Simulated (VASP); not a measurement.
# FeO in VASP: notebook, part 2 of 2

VASP 6.6.1. Earlier steps stand in the parts before.

### Step 3. Relaxation of cell and atoms, PBE+U, collinear spin, ferromagnetic start

This run uses another cell than the first one, of 10.01 Å³/atom.

INCAR

```
SYSTEM = FeO
  PREC = Accurate
  ENCUT = 700
  EDIFF = 1E-7
  ISMEAR = -1
  SIGMA = 0.05
  LREAL = .FALSE.
  LASPH = .TRUE.
  NELM = 200
  ALGO = Normal
  ISIF = 3
  LWAVE = .FALSE.
  LCHARG = .FALSE.
  ISPIN = 2
  MAGMOM = 3 0
  LORBIT = 11
  LMAXMIX = 4
  LDAU = .TRUE.
  LDAUTYPE = 2
  LDAUL = 2 -1
  LDAUU = 1 0
  LDAUJ = 0 0
  LDAUPRINT = 1
  GGA = PE
  IBRION = 2
  NSW = 60
  EDIFFG = -0.01
  GGA_COMPAT = .FALSE.
  NELMIN = 4
```

KPOINTS

```
regular mesh
0
G
  11 11 11
  0 0 0
```

POSCAR

```
FeO
1.0
    0.0000000000      2.1554001600      2.1554001600
    2.1554001600      0.0000000000      2.1554001600
    2.1554001600      2.1554001600      0.0000000000
Fe O
1 1
Direct
    0.0000000000      0.0000000000      0.0000000000
    0.5000000000      0.5000000000      0.5000000000
```

Potentials or basis: VASP PAW PBE potentials, release 64 (Fe_sv, O).

Started as:

```
> cat potpaw_PBE.64/Fe_sv/POTCAR potpaw_PBE.64/O/POTCAR > POTCAR
> mpirun -np 1 vasp_std > vasp.out
```

Wall time 3.5 min (1 thread of Intel Xeon Platinum 8488C (Sapphire Rapids), shared host); peak memory 0.2 GiB.

The run converged. Its results:

```
Free energy                                           : -14.4367 eV
Relaxed volume                                        : 9.96 Å³/atom
Relaxed cell                                          : a = 3.043 Å, b = 3.043 Å, c = 3.043 Å, α = 60.00°, β = 60.00°, γ = 60.00°
Space group after relaxing (to 0.1 Å)                 : Fm-3m (No. 225)
Energy gained by relaxing                             : 0.2 meV/atom
Ionic steps                                           : 3
Pressure after relaxing                               : 0.0 GPa
Band gap on the k mesh                                : zero (filled and empty bands overlap)
Net moment                                            : 4.00 μB per cell
Site moments                                          : Fe +3.52; O +0.28 μB
Valence electrons inside the program's atomic spheres : Fe 13.62; O 5.00
```

The path:
```
step  energy change (eV)  largest force (eV/Å)  pressure (GPa)  volume (Å³)
   1              0.0000                0.0000           -1.04        20.03
   2             -0.0002                0.0000            0.76        19.84
   3             -0.0004                0.0000           -0.01        19.92
```

Final structure:
```
CELL_PARAMETERS angstrom
0.00000 2.15151 2.15151
2.15151 0.00000 2.15151
2.15151 2.15151 0.00000
ATOMIC_POSITIONS crystal
Fe 0.00000 0.00000 0.00000
O 0.50000 0.50000 0.50000
```

Levels at points of the mesh, in eV from the Fermi level:
Spin up:
```csv
k point,band 11,band 12,band 13,band 14,band 15,band 16
"(0.00, 0.00, 0.00)",-4.01,-4.01,-4.01,-0.10,15.12,16.73
```
Spin down:
```
           k point  band 7  band 8  band 9  band 10  band 11  band 12
(0.00, 0.00, 0.00)   -3.49   -3.49   -0.75    -0.75    -0.75     0.40
```

Eigenvalues of the final occupation matrices:
```csv
site,spin,trace,eigenvalues
site 1 d,1,4.52,0.89 0.89 0.89 0.93 0.93
site 1 d,2,1.02,0.09 0.09 0.28 0.28 0.28
```

Caveat: a cell with one magnetic atom can't hold antiferromagnetic order, which such compounds often take. The state reached can hang on the start; a lower one may exist.

### Step 4. Single point, PBE+U, collinear spin, ferromagnetic start

This run uses another cell than the first one, of 11.07 Å³/atom.

INCAR

```
PREC = Accurate ; ENCUT = 520
EDIFF = 1E-6 ; ISMEAR = -1
SIGMA = 0.05 ; LREAL = F
LASPH = T ; NELM = 150
ALGO = Normal ; ISIF = 2
LWAVE = F ; LCHARG = T
ISPIN = 2 ; MAGMOM = 3 0
LORBIT = 11 ; LMAXMIX = 4
LDAU = T ; LDAUTYPE = 2
LDAUL = 2 -1 ; LDAUU = 8 0
LDAUJ = 0 0 ; LDAUPRINT = 1
GGA = PE ; LELF = T
LVHAR = T ; NBANDS = 18
```

KPOINTS

```
regular mesh
0
Gamma
  11 11 11
```

POSCAR

```
FeO
1.0
    0.0359821181      2.2806656493      2.2032480513
    2.2392301694      0.0000000000      2.2392301694
    2.2032480513      2.2806656493      0.0359821181
Fe O
1 1
Direct
    0.0000000000      0.0000000000      0.0000000000
    0.5000000000      0.5000000000      0.5000000000
```

Potentials or basis: VASP PAW PBE potentials, release 64 (Fe, O).

Started as:

```
> cat potpaw_PBE.64/Fe/POTCAR potpaw_PBE.64/O/POTCAR > POTCAR
> mpirun -np 1 vasp_std > vasp.out
```

OUTCAR:

```text
PREC = Accurate
   ENCUT = 520
   EDIFF = 1E-6
   ISMEAR = -1
   LREAL = F
   LASPH = T
   NELM = 150
   ISIF = 2
   ISPIN = 2
   LORBIT = 11
   GGA = PE

 ion  position               nearest neighbor table
   1  0.000  0.000  0.000-   2 2.20   2 2.20   2 2.20   2 2.20   2 2.28   2 2.28
   2  0.500  0.500  0.500-   1 2.20   1 2.20   1 2.20   1 2.20   1 2.28   1 2.28

  LATTYP: Found a body centered orthorhombic cell.
 ALAT       =     3.0649768760
 B/A-ratio  =     1.0332050788
 C/A-ratio  =     1.4882106728

  Lattice vectors:

 A1 = (   0.0359821181,  -2.2806656493,   2.2032480513)
 A2 = (  -0.0359821181,  -2.2806656493,  -2.2032480513)
 A3 = (   2.2032480513,   2.2806656493,   0.0359821181)

Analysis of symmetry for initial positions (statically):
=====================================================================
 Subroutine PRICEL returns:
 Original cell was already a primitive cell.

 Routine SETGRP: Setting up the symmetry group for a
 body centered orthorhombic supercell.
[... 231 lines left out ...]
      4      -2.9652      1.00000
      5      -2.9383      1.00000
      6      -2.8504      1.00000
[... 1001 lines left out ...]
     17      30.4695      0.00000
     18      32.7503      0.00000

 [... further k-points ...]

------------------------ aborting loop because EDIFF is reached ----------------------------------------

  FORCE on cell =-STRESS in cart. coord.  units (eV):
  Direction    XX          YY          ZZ          XY          YZ          ZX
  --------------------------------------------------------------------------------------
  -------------------------------------------------------------------------------------
  Total       -2.0321111     -2.3411952     -2.0321111     -0.0000000     -0.0000000     -0.2176680
  in kB     -147.0806257   -169.4515906   -147.0806257     -0.0000000     -0.0000000    -15.7544238
  external PRESSURE =    -154.5376140 kB  Pullay stress =       0.0000000 kB

 VOLUME and BASIS-vectors are now :
 -----------------------------------------------------------------------------
  energy-cutoff  :      520.00
  volume of cell :       22.14
      direct lattice vectors                 reciprocal lattice vectors
     0.035982118  2.280665649  2.203248051    -0.230705421  0.219234240  0.230705421
     2.239230169  0.000000000  2.239230169     0.223291025 -0.219234240  0.223291025
     2.203248051  2.280665649  0.035982118     0.230705421  0.219234240 -0.230705421

 POSITION                                       TOTAL-FORCE (eV/Angst)
 -----------------------------------------------------------------------------------
      0.00000      0.00000      0.00000         0.000000      0.000000     -0.000000
      2.23923      2.28067      2.23923        -0.000000     -0.000000      0.000000
 -----------------------------------------------------------------------------------
    total drift:                                0.000000     -0.000000      0.000000

  FREE ENERGIE OF THE ION-ELECTRON SYSTEM (eV)
  ---------------------------------------------------
  free  energy   TOTEN  =       -11.1907068604 eV

  energy  without entropy=      -11.1779597230  energy(sigma->0) =      -11.18433329

 total charge

# of ion       s       p       d       tot
------------------------------------------
    1        0.280   0.313   6.017   6.610
    2        1.554   3.419   0.000   4.972
--------------------------------------------------
tot          1.833   3.732   6.017  11.582

 magnetization (x)

# of ion       s       p       d       tot
------------------------------------------
    1        0.027   0.018   3.967   4.012
    2        0.012   0.094   0.000   0.107
--------------------------------------------------
tot          0.040   0.112   3.967   4.119
```

Wall time 7.1 min (1 thread of AMD EPYC 9755, shared host); peak memory 0.21 GiB.

What came out:

| Quantity | Value |
| --- | --- |
| Free energy | -11.1907 eV |
| Pressure | -15.5 GPa |
| Band gap on the k mesh | zero (filled and empty bands overlap) |
| Net moment | 4.02 μB per cell |
| Site moments | Fe +4.01; O +0.11 μB |
| Valence electrons inside the program's atomic spheres | Fe 6.61; O 4.97 |

Eigenvalues of the final occupation matrices:
| site | spin | trace | eigenvalues |
| --- | --- | --- | --- |
| site 1 d | 1 | 5.01 | 0.98 0.98 0.98 1.02 1.04 |
| site 1 d | 2 | 1.03 | 0.06 0.07 0.30 0.30 0.30 |

Caveat: the cell stands under tension; a cell with one magnetic atom can't hold antiferromagnetic order, which such compounds often take.

### Step 5. The runs side by side

```tsv
task	potentials or basis	U	cell	cutoff (eV)	gap on the mesh (eV)	pressure (GPa)	moment (μB)
single point	VASP PAW PBE potentials, release 64 (Fe_sv, O)	Fe d U = 1.0 eV	a = 3.032 Å, angles 61.3°, 2 atoms	700	none	-3.4	4.00
relaxation of cell and atoms	VASP PAW PBE potentials, release 64 (Fe_sv, O)	Fe d U = 1.0 eV	relaxed from a = 3.048 Å, angles 60.0°, 2 atoms	700	none	0.0	4.00
single point	VASP PAW PBE potentials, release 64 (Fe, O)	Fe d U = 8.0 eV	a = 3.171, b = 3.167 Å, angles 60.0, 57.8, 60.0°, 2 atoms	520	none	-15.5	4.02
```

Alike in all rows: level PBE+U; spin collinear, ferromagnetic start; k mesh 11 × 11 × 11; smearing fermi-dirac 0.05 eV.

Caveats: a cell with one magnetic atom can't hold antiferromagnetic order, which such compounds often take; the cell stands under tension (at least some runs).

Absolute energies hang on the potentials; compare differences alone.
